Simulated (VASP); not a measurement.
# HF (F-43m) in VASP: notebook

The runs below take HF through single point, with PBEsol, r2SCAN+rVV10.

Program: VASP 6.6.1. These are calculated values, not measurements. Logs are shortened: lines on timing, memory, paths and dates and some standing lists are left out, and cuts for length are marked.

## Step 1: The cell of the first run

The structure is cubic, space group F-43m (No. 216). The conventional cell has a = 3.464 Å, b = 3.464 Å, c = 3.464 Å, α = 90.00°, β = 90.00°, γ = 90.00°. H (site symmetry -43m) has 4 F at 1.50 Å within 2.0 Å. F (site symmetry -43m) has 4 H at 1.50 Å within 2.0 Å.

## Step 2: Single point, PBEsol

INCAR

```
PREC = Accurate
ENCUT = 600
EDIFF = 1E-6
ISMEAR = -1
SIGMA = 0.03
LREAL = False
LASPH = True
NELM = 120
ALGO = Normal
ISIF = 2
LWAVE = False
LCHARG = False
GGA = PS
NBANDS = 11
GGA_COMPAT = False
```

KPOINTS

```
Automatic mesh
0
Gamma
  8 8 8
```

POSCAR

```
HF
1.0
    0.0000000000      1.7321555861      1.7321555861
    1.7321555861      0.0000000000      1.7321555861
    1.7321555861      1.7321555861      0.0000000000
H F
1 1
Direct
    0.0000000000      0.0000000000      0.0000000000
    0.7500000000      0.7500000000      0.7500000000
```

Potentials or basis: VASP PAW PBE potentials, release 64 (H, F).

Launch:

```sh
$ cat potpaw_PBE.64/H/POTCAR potpaw_PBE.64/F/POTCAR > POTCAR
$ mpirun -np 1 vasp_std > vasp.out
```

OUTCAR:

```text
PREC = Accurate
   ENCUT = 600
   EDIFF = 1E-6
   ISMEAR = -1
   LREAL = False
   LASPH = True
   NELM = 120
   ISIF = 2
   GGA = PS

 ion  position               nearest neighbor table
   1  0.000  0.000  0.000-
   2  0.750  0.750  0.750-

  LATTYP: Found a face centered cubic cell.
 ALAT       =     3.4643111722

  Lattice vectors:

 A1 = (   0.0000000000,   1.7321555861,   1.7321555861)
 A2 = (   1.7321555861,   0.0000000000,   1.7321555861)
 A3 = (   1.7321555861,   1.7321555861,   0.0000000000)

Analysis of symmetry for initial positions (statically):
=====================================================================
 Subroutine PRICEL returns:
 Original cell was already a primitive cell.

 Routine SETGRP: Setting up the symmetry group for a
 face centered cubic supercell.

 Subroutine GETGRP returns: Found 24 space group operations
 (whereof 24 operations were pure point group operations)
 out of a pool of 48 trial point group operations.

The static configuration has the point symmetry T_d .

Analysis of symmetry for dynamics (positions and initial velocities):
=====================================================================
 Subroutine PRICEL returns:
 Original cell was already a primitive cell.

 Routine SETGRP: Setting up the symmetry group for a
 face centered cubic supercell.

 Subroutine GETGRP returns: Found 24 space group operations
 (whereof 24 operations were pure point group operations)
 out of a pool of 48 trial point group operations.

The dynamic configuration has the point symmetry T_d .

 Subroutine INISYM returns: Found 24 space group operations
 (whereof 24 operations are pure point group operations),
 and found     1 'primitive' translations

----------------------------------------------------------------------------------------

                                     Primitive cell

  volume of cell :      10.3942

  direct lattice vectors                    reciprocal lattice vectors
     0.000000000  1.732155586  1.732155586    -0.288657673  0.288657673  0.288657673
     1.732155586  0.000000000  1.732155586     0.288657673 -0.288657673  0.288657673
     1.732155586  1.732155586  0.000000000     0.288657673  0.288657673 -0.288657673

  length of vectors
     2.449637922  2.449637922  2.449637922     0.499969755  0.499969755  0.499969755

  position of ions in fractional coordinates (direct lattice)
     0.000000000  0.000000000  0.000000000
     0.750000000  0.750000000  0.750000000

  ion indices of the primitive-cell ions
   primitive index   ion index
                 1           1
                 2           2

----------------------------------------------------------------------------------------

 KPOINTS: Automatic mesh

Automatic generation of k-mesh.
 Grid dimensions read from file:
 generate k-points for:    8    8    8

 Generating k-lattice:

  Cartesian coordinates                     Fractional coordinates (reciprocal lattice)
    -0.036082209  0.036082209  0.036082209     0.125000000  0.000000000  0.000000000
     0.036082209 -0.036082209  0.036082209     0.000000000  0.125000000  0.000000000
     0.036082209  0.036082209 -0.036082209     0.000000000  0.000000000  0.125000000

  Length of vectors
     0.062496219  0.062496219  0.062496219

  Shift w.r.t. Gamma in fractional coordinates (k-lattice)
     0.000000000  0.000000000  0.000000000

 Subroutine IBZKPT returns following result:
 ===========================================

 Found     29 irreducible k-points:

 Following reciprocal coordinates:
            Coordinates               Weight
  0.000000  0.000000  0.000000      1.000000
  0.125000  0.000000  0.000000      8.000000
  0.250000  0.000000  0.000000      8.000000
  0.375000  0.000000  0.000000      8.000000
  0.500000  0.000000  0.000000      4.000000
  0.125000  0.125000  0.000000      6.000000
[... 16 lines left out ...]
  0.500000  0.250000  0.125000     48.000000
 -0.375000  0.250000  0.125000     24.000000
 [... further k-points ...]
   k-points           NKPTS =     29   k-points in BZ     NKDIM =     29   number of bands    NBANDS=     11
   number of dos      NEDOS =    301   number of ions     NIONS =      2
   total plane-waves  NPLWV =   8000
   dimension x,y,z NGX =    20 NGY =   20 NGZ =   20
   dimension x,y,z NGXF=    40 NGYF=   40 NGZF=   40
   ions per type =               1   1
   NGX,Y,Z   is equivalent  to a cutoff of  13.57, 13.57, 13.57 a.u.
   NGXF,Y,Z  is equivalent  to a cutoff of  27.15, 27.15, 27.15 a.u.
 SYSTEM =  unknown system
   PREC   = accura    normal or accurate (medium, high low for compatibility)
   ISTART =      0    job   : 0-new  1-cont  2-samecut
   ICHARG =      2    charge: 1-file 2-atom 10-const
   ISPIN  =      1    spin polarized calculation?
   LNONCOLLINEAR =      F non collinear calculations
   LSORBIT =      F    spin-orbit coupling
   LASPH  =      T    aspherical Exc in radial PAW
   ENCUT  =  600.0 eV  44.10 Ry    6.64 a.u.   4.89  4.89  4.89*2*pi/ulx,y,z
   NELM   =    120;   NELMIN=  2; NELMDL= -5     # of ELM steps
   EDIFF  = 0.1E-05   stopping-criterion for ELM
   LREAL  =      F    real-space projection
   EDIFFG = 0.1E-04   stopping-criterion for IOM
   NSW    =      0    number of steps for IOM
   IBRION =     -1    ionic relax: 0-MD 1-quasi-New 2-CG
   NFREE  =      0    steps in history (QN), initial steepest desc. (CG)
   ISIF   =      2    stress and relaxation
   ISYM   =      2    0-nonsym 1-usesym 2-fastsym
   POTIM  = 0.5000    time-step for ionic-motion
   TEBEG  =    0.0;   TEEND  =   0.0 temperature during run
   PSTRESS=    0.0 pullay stress
   NELECT =       8.0000    total number of electrons
   NUPDOWN=      -1.0000    fix difference up-down
   EMIN   =  10.00;   EMAX   =-10.00  energy-range for DOS
   EFERMI =   0.00;   METHOD = LEGACY
   ISMEAR =    -1;   SIGMA  =   0.03  broadening in eV -4-tet -1-fermi 0-gaus
   EFERMI_NEDOS =   21; number of points for ismear=-14 and -15
   IALGO  =     38    algorithm
   IMIX   =      4    mixing-type and parameters
     AMIX     =   0.40;   BMIX     =  1.00
     AMIX_MAG =   1.60;   BMIX_MAG =  1.00
  volume/ion in A,a.u.               =       5.20        35.07
  Fermi-wavevector in a.u.,A,eV,Ry     =   1.500288  2.835133 30.624859  2.250864
  Thomas-Fermi vector in A             =   2.611808
   LORBIT       =      0    0 simple, 1 ext, 2 COOP (PROOUT), +10 PAW based schemes
   GGA     = PS    functional components
   LHFCALC =     F    Hartree Fock is set to
   AEXX    =    0.0000 exact exchange contribution
   IVDW    =     0    specifies the selected vdW correction
   LEPSILON=     F    determine dielectric tensor
   LRPA    =     F    only Hartree local field effects (RPA)
 non-spin polarized calculation
  energy-cutoff  :      600.00
  volume of cell :       10.39
 maximum number of plane-waves:       360
   NGX =  9   NGY =  9   NGZ =  9

 number of electron       8.0000006 magnetization

 Free energy of the ion-electron system (eV)
  ---------------------------------------------------
  ext. energy  EPLUGINS =         0.00000000
  ---------------------------------------------------
  free energy    TOTEN  =        -7.26180776 eV

  energy without entropy =       -7.26180776  energy(sigma->0) =       -7.26180776

 E-fermi :   0.2757     XC(G=0): -11.6689

 val. band max:       -0.3026413747   @ k =   0.0000   0.0000   0.0000
 cond. band min:       5.1762014464   @ k =   0.0000   0.0000   0.0000
 fundamental gap:      5.4788428212
 Fermi energy:         0.2756997107

 k-point     1 :       0.0000    0.0000    0.0000
  band No.  band energies     occupation
      1     -23.2730      2.00000
      2      -0.3026      2.00000
      3      -0.3026      2.00000
      4      -0.3026      2.00000
      5       5.1762      0.00000
      6      23.1940      0.00000
      7      28.8646      0.00000
      8      28.8646      0.00000
      9      28.8646      0.00000
     10      40.2177      0.00000
     11      40.2177      0.00000

 k-point     2 :       0.1250    0.0000    0.0000
  band No.  band energies     occupation
      1     -23.0056      2.00000
      2      -1.6598      2.00000
      3      -0.3835      2.00000
      4      -0.3835      2.00000
      5       6.2941      0.00000
      6      20.9652      0.00000
      7      29.1060      0.00000
      8      29.1060      0.00000
      9      30.9377      0.00000
     10      36.9510      0.00000
     11      36.9510      0.00000

 k-point     3 :       0.2500    0.0000    0.0000
  band No.  band energies     occupation
      1     -22.2971      2.00000
      2      -4.0857      2.00000
      3      -0.5724      2.00000
      4      -0.5724      2.00000
      5       7.8514      0.00000
      6      18.7388      0.00000
      7      28.9199      0.00000
      8      28.9199      0.00000
      9      30.4168      0.00000
     10      36.2939      0.00000
     11      36.2939      0.00000

 k-point     4 :       0.3750    0.0000    0.0000
  band No.  band energies     occupation
      1     -21.4687      2.00000
      2      -6.1612      2.00000
      3      -0.7524      2.00000
      4      -0.7524      2.00000
      5       8.5088      0.00000
      6      18.1768      0.00000
      7      27.9811      0.00000
      8      27.9811      0.00000
      9      28.9712      0.00000
     10      38.5377      0.00000
     11      38.5377      0.00000

 k-point     5 :       0.5000    0.0000    0.0000
  band No.  band energies     occupation
      1     -21.0762      2.00000
      2      -7.0011      2.00000
      3      -0.8243      2.00000
      4      -0.8243      2.00000
      5       8.5808      0.00000
      6      18.2635      0.00000
      7      27.5307      0.00000
      8      27.5307      0.00000
      9      28.4757      0.00000
     10      40.4449      0.00000
     11      40.4449      0.00000
[... 211 lines left out ...]
 k-point    21 :       0.5000    0.5000    0.0000
  band No.  band energies     occupation
      1     -20.3623      2.00000
      2      -6.7235      2.00000
      3      -1.9646      2.00000
      4      -1.9646      2.00000
      5       9.7356      0.00000
      6      14.2714      0.00000
      7      22.0950      0.00000
      8      30.6858      0.00000
      9      30.6858      0.00000
     10      44.2469      0.00000
     11      50.9839      0.00000

 k-point    22 :       0.3750    0.2500    0.1250
  band No.  band energies     occupation
      1     -21.7398      2.00000
      2      -4.6873      2.00000
      3      -1.7146      2.00000
      4      -0.8951      2.00000
      5       9.0352      0.00000
      6      17.6603      0.00000
      7      24.1812      0.00000
      8      29.4847      0.00000
      9      31.5953      0.00000
     10      37.8731      0.00000
     11      41.0469      0.00000

 k-point    23 :       0.5000    0.2500    0.1250
  band No.  band energies     occupation
      1     -21.0422      2.00000
      2      -5.8252      2.00000
      3      -2.4583      2.00000
      4      -1.1687      2.00000
      5       9.7556      0.00000
      6      17.6115      0.00000
      7      22.2953      0.00000
      8      28.7186      0.00000
      9      33.9743      0.00000
     10      37.8996      0.00000
     11      41.8601      0.00000

 k-point    24 :      -0.3750    0.2500    0.1250
  band No.  band energies     occupation
      1     -20.7213      2.00000
      2      -6.3287      2.00000
      3      -2.7201      2.00000
      4      -1.3116      2.00000
      5       9.9423      0.00000
      6      17.7657      0.00000
      7      21.8139      0.00000
      8      28.3113      0.00000
      9      35.8951      0.00000
     10      36.6861      0.00000
     11      42.0146      0.00000

 [... further k-points ...]

------------------------ aborting loop because EDIFF is reached ----------------------------------------

  FORCE on cell =-STRESS in cart. coord.  units (eV):
  Direction    XX          YY          ZZ          XY          YZ          ZX
  --------------------------------------------------------------------------------------
  -------------------------------------------------------------------------------------
  Total       -0.0364292     -0.0364292     -0.0364292     -0.0000000     -0.0000000      0.0000000
  in kB       -5.6152585     -5.6152585     -5.6152585     -0.0000000     -0.0000000      0.0000000
  external PRESSURE =      -5.6152585 kB  Pullay stress =       0.0000000 kB

 VOLUME and BASIS-vectors are now :
 -----------------------------------------------------------------------------
  energy-cutoff  :      600.00
  volume of cell :       10.39
      direct lattice vectors                 reciprocal lattice vectors
     0.000000000  1.732155586  1.732155586    -0.288657673  0.288657673  0.288657673
     1.732155586  0.000000000  1.732155586     0.288657673 -0.288657673  0.288657673
     1.732155586  1.732155586  0.000000000     0.288657673  0.288657673 -0.288657673

 POSITION                                       TOTAL-FORCE (eV/Angst)
 -----------------------------------------------------------------------------------
      0.00000      0.00000      0.00000         0.000000      0.000000      0.000000
      2.59823      2.59823      2.59823        -0.000000     -0.000000     -0.000000
 -----------------------------------------------------------------------------------
    total drift:                                0.000000      0.000000      0.000000

  FREE ENERGIE OF THE ION-ELECTRON SYSTEM (eV)
  ---------------------------------------------------
  free  energy   TOTEN  =        -7.2618077569 eV

  energy  without entropy=       -7.2618077569  energy(sigma->0) =       -7.26180776
```

Wall time 3.8 s (1 thread of Intel Xeon 8481C, shared host); peak memory 0.12 GiB.

Results:

* Free energy: -7.2618 eV
* Pressure: -0.6 GPa
* Band gap on the k mesh: 5.48 eV

Levels at points of the mesh, in eV from the valence-band top:
```
           k point  band 2  band 3  band 4  band 5  band 6  band 7
(0.00, 0.00, 0.00)    0.00    0.00    0.00    5.48   23.50   29.17
(0.50, 0.00, 0.00)   -6.70   -0.52   -0.52    8.88   18.57   27.83
(0.50, 0.50, 0.00)   -6.42   -1.66   -1.66   10.04   14.57   22.40
```

Caveat: the PAW data sets were made with another functional, which shifts forces and pressure a little.

## Step 3: Single point, r2SCAN+rVV10

This run uses another cell than the first one, of 5.14 Å³/atom.

POSCAR

```
HF
1.0
    0.0000000000      1.7253995237      1.7253995237
    1.7253995237      0.0000000000      1.7253995237
    1.7253995237      1.7253995237      0.0000000000
H F
1 1
Direct
    0.0000000000      0.0000000000      0.0000000000
    0.7500000000      0.7500000000      0.7500000000
```

INCAR.step1

```
PREC     = Accurate       # precision mode
ENCUT    = 660            # plane-wave cutoff, eV
ISMEAR   = -1             # smearing method
SIGMA    = 0.03           # smearing width, eV
LREAL    = False          # projectors in reciprocal space
LASPH    = True           # aspherical terms in the spheres
NELM     = 120            # most SCF steps
NBANDS   = 11             # bands
GGA      = PE             # functional
ALGO     = Normal         # electronic algorithm
EDIFF    = 1E-5           # SCF threshold, eV
LWAVE    = True           # write WAVECAR
LCHARG   = False          # write CHGCAR
GGA_COMPAT= False
```

INCAR.step2

```
PREC     = Accurate       # precision mode
ENCUT    = 660            # plane-wave cutoff, eV
EDIFF    = 1E-6           # SCF threshold, eV
ISMEAR   = -1             # smearing method
SIGMA    = 0.03           # smearing width, eV
LREAL    = False          # projectors in reciprocal space
LASPH    = True           # aspherical terms in the spheres
NELM     = 120            # most SCF steps
ALGO     = Normal         # electronic algorithm
ISIF     = 2              # what is computed and relaxed
LWAVE    = False          # write WAVECAR
LCHARG   = True           # write CHGCAR
METAGGA  = R2SCAN         # meta-GGA
LMIXTAU  = True         
LUSE_VDW = True         
IVDW_NL  = 2            
BPARAM   = 11.95        
CPARAM   = 0.0093       
LELF     = True           # ELF
LVHAR    = True         
NBANDS   = 11             # bands
ISTART   = 1            
GGA_COMPAT= False
```

KPOINTS

```
Automatic mesh
0
Gamma
  12 12 12
```

Potentials or basis: VASP PAW PBE potentials, release 64 (H, F).

Launch:

```sh
$ cat potpaw_PBE.64/H/POTCAR potpaw_PBE.64/F/POTCAR > POTCAR
$ cp INCAR.step1 INCAR
$ mpirun -np 1 vasp_std > vasp.out
$ cp INCAR.step2 INCAR
$ mpirun -np 1 vasp_std > vasp.out
```

Wall time 99 s (1 thread of Intel Xeon 8481C, shared host); peak memory 0.17 GiB.

The run converged. Its results:

```yaml
Free_energy: -8.1762 eV
Pressure: -0.7 GPa
Band_gap_on_the_k_mesh: 6.33 eV
```

Levels at points of the mesh, in eV from the valence-band top:
| k point | band 2 | band 3 | band 4 | band 5 | band 6 | band 7 |
| --- | --- | --- | --- | --- | --- | --- |
| (0.00, 0.00, 0.00) | 0.00 | 0.00 | 0.00 | 6.33 | 25.00 | 31.05 |
| (0.50, 0.00, 0.00) | -6.83 | -0.54 | -0.54 | 9.81 | 20.09 | 29.58 |
| (0.50, 0.50, 0.00) | -6.58 | -1.71 | -1.71 | 10.97 | 15.80 | 24.09 |

Caveat: the PAW data sets were made with another functional, which shifts forces and pressure a little.
